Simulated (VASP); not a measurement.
# MnO2: single point with PBE+U

MnO2:

```
CELL_PARAMETERS angstrom
4.39600 0.00000 0.00000
0.00000 4.39600 0.00000
0.00000 0.00000 2.87100
ATOMIC_POSITIONS crystal
Mn 0.00000 0.00000 0.00000
Mn 0.50000 0.50000 0.50000
O 0.30200 0.30200 0.00000
O 0.19800 0.80200 0.50000
O 0.69800 0.69800 0.00000
O 0.80200 0.19800 0.50000
```

```
Program                : VASP 6.6.1
Task                   : single point
Functional             : PBE
Potentials or basis    : VASP PAW PBE potentials, release 64 (Mn_pv, O)
Cutoff                 : 520 eV
k mesh                 : 5 × 5 × 8
Occupations            : gaussian, width 0.05 eV
Spin                   : collinear spin, ferromagnetic start
Starting moments       : [3.0, 3.0, 0.0, 0.0, 0.0, 0.0] μB
Fixed moment           : 6 μB
Hubbard terms          : Mn d U = 3.9 eV
Dipole correction      : no
Further INCAR settings : ALGO = Normal; EDIFF = 1e-07; NBANDS = 38
```

```
Pressure                                              : 11.5 GPa
Largest force                                         : 0.435 eV/Å
Net moment                                            : 6.00 μB per cell
Site moments                                          : Mn +3.01; O -0.04 μB
Valence electrons inside the program's atomic spheres : Mn 11.67; O 5.05
```

Forces in eV/Å, atoms in the order of the input:
```
Mn   0.000  0.000  0.000
Mn   0.000  0.000  0.000
O    0.307  0.307  0.000
O   -0.307  0.307  0.000
O   -0.307 -0.307  0.000
O    0.307 -0.307  0.000
```

Stress tensor (GPa, compression positive):
```
10.87  0.00  0.00
 0.00 10.87  0.00
 0.00  0.00 12.69
```

Eigenvalues of the final occupation matrices:
```csv
site,spin,trace,eigenvalues
site 1 d,1,3.91,0.50 0.52 0.95 0.96 0.97
site 1 d,2,0.95,0.07 0.11 0.12 0.32 0.34
site 2 d,1,3.91,0.50 0.52 0.95 0.96 0.97
site 2 d,2,0.95,0.07 0.11 0.12 0.32 0.34
```

It took 2.5 min on 1 thread of AMD EPYC 9755 128-Core Processor (shared host), peak memory 0.21 GiB.

Caveat: the cell stands under pressure; the total moment is fixed, so each spin has its own Fermi level and the state may be an excited one; the run started ferromagnetic, and an antiferromagnetic order may lie lower in energy. The state reached can hang on the start; a lower one may exist.
